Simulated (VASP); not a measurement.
Crystal: LiY.

```
Li Y
1.0
     3.41637    0.00000    0.00000
     0.00000    3.41637    0.00000
     0.00000    0.00000    3.41637
Li Y
1 1
Direct
  0.00000 0.00000 0.00000
  0.50000 0.50000 0.50000
```

| Quantity | Value |
| --- | --- |
| Program | VASP 6.6.1 |
| Task | relaxation of cell and atoms |
| Functional | PBE |
| Potentials or basis | VASP PAW PBE potentials, release 64 (Li_sv, Y_sv) |
| Cutoff | 600 eV |
| k mesh | 6 × 6 × 6 |
| Occupations | gaussian, width 0.1 eV |
| Spin | no spin polarisation |

At the start: pressure 12.1 GPa; volume 19.94 Å³/atom.

Problem. Where does the relaxation end?

Solution. Over 4 steps the energy falls by 184.1 meV/atom and the volume is 25.70 Å³/atom (+28.9 %); space group Pm-3m (No. 221, to 0.1 Å) before and after.

The path:
```
step  energy change (eV)  largest force (eV/Å)  pressure (GPa)  volume (Å³)
   1              0.0000                0.0000           12.08        39.87
   2             -0.3579                0.0000            1.54        49.20
   3             -0.3677                0.0000           -0.28        51.83
   4             -0.3681                0.0000           -0.01        51.41
```

Final structure:
```cif
data_structure
_symmetry_space_group_name_H-M 'P 1'
_symmetry_Int_Tables_number 1
_cell_length_a 3.7182
_cell_length_b 3.7182
_cell_length_c 3.7182
_cell_angle_alpha 90.000
_cell_angle_beta 90.000
_cell_angle_gamma 90.000
_cell_volume 51.41
loop_
_atom_site_label
_atom_site_type_symbol
_atom_site_fract_x
_atom_site_fract_y
_atom_site_fract_z
_atom_site_occupancy
Li1 Li 0.00000 0.00000 0.00000 1
Y1 Y 0.50000 0.50000 0.50000 1
```

Caveat: the cutoff is under 1.25 times the usual one of these potentials, so pressure, stress and relaxed cells hold a basis-set (Pulay) error; the volume moved by over 15 % at a fixed basis, so the end points are rough.

The PBE cell relaxation behind this (2 atoms in its input) needed 21 s on one MPI rank of Intel Xeon 6975P-C (Granite Rapids). Launch command: `mpirun -np 1 vasp_std > vasp.out`. The host was shared, so the time is rough.
